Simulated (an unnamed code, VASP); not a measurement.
One calculation of CsCl, two programs

Contents of INCAR:

```
PREC = Accurate
ENCUT = 500
EDIFF = 1E-6
ISMEAR = -1
SIGMA = 0.02
LREAL = False
LASPH = True
NELM = 120
ALGO = Normal
ISIF = 2
LWAVE = False
LCHARG = False
GGA = PE
NBANDS = 15
GGA_COMPAT = False
```

File KPOINTS:

```
regular mesh
0
Gamma
  6 6 6
```

POSCAR

```
CsCl
1.0
    0.0000000000      3.4504969794      3.4504969794
    3.4504969794      0.0000000000      3.4504969794
    3.4504969794      3.4504969794      0.0000000000
Cs Cl
1 1
Direct
    0.0000000000      0.0000000000      0.0000000000
    0.5000000000      0.5000000000      0.5000000000
```

Input for the unnamed code:

```yaml
crystal:
  lattice:
    - [0.0, 3.4504969794, 3.4504969794]
    - [3.4504969794, 0.0, 3.4504969794]
    - [3.4504969794, 3.4504969794, 0.0]
  atoms:
    - { symbol: Cs, position: [0.0, 0.0, 0.0] }
    - { symbol: Cl, position: [0.5, 0.5, 0.5] }
kpoints:
  mp_grid: { grid: [6, 6, 6] }
scf:
  occupations: { method: fermi_dirac, width: 0.02 }
hamiltonian:
  xc: pbe
  pseudopotentials: { kind: all_electron, lapw: { basis_error: 0.0005 } }
output:
  forces: true
  stress: true
  eigenvalues: true
```

Change from the starting cell: volume scaled by 0.95.

Alike in both runs: task single point; functional PBE; k mesh 6 × 6 × 6; occupations fermi-dirac, width 0.02 eV; no spin polarisation.

```csv
,VASP,unnamed code
version,VASP 6.6.1,unnamed code
potentials or method,"VASP PAW PBE potentials, release 64 (Cs_sv, Cl), cutoff 500 eV","all-electron LAPW, scalar-relativistic"
```

|  | VASP | unnamed code | unnamed code less VASP |
| --- | --- | --- | --- |
| gap on the k mesh at the Fermi level (eV) | 5.03 | 5.03 | +0.006 |
| pressure (GPa) | 1.1 | 1.1 | -0.01 |

The unnamed code ran all-electron here, and VASP with PAW potentials.

Neither program's run includes spin-orbit coupling.
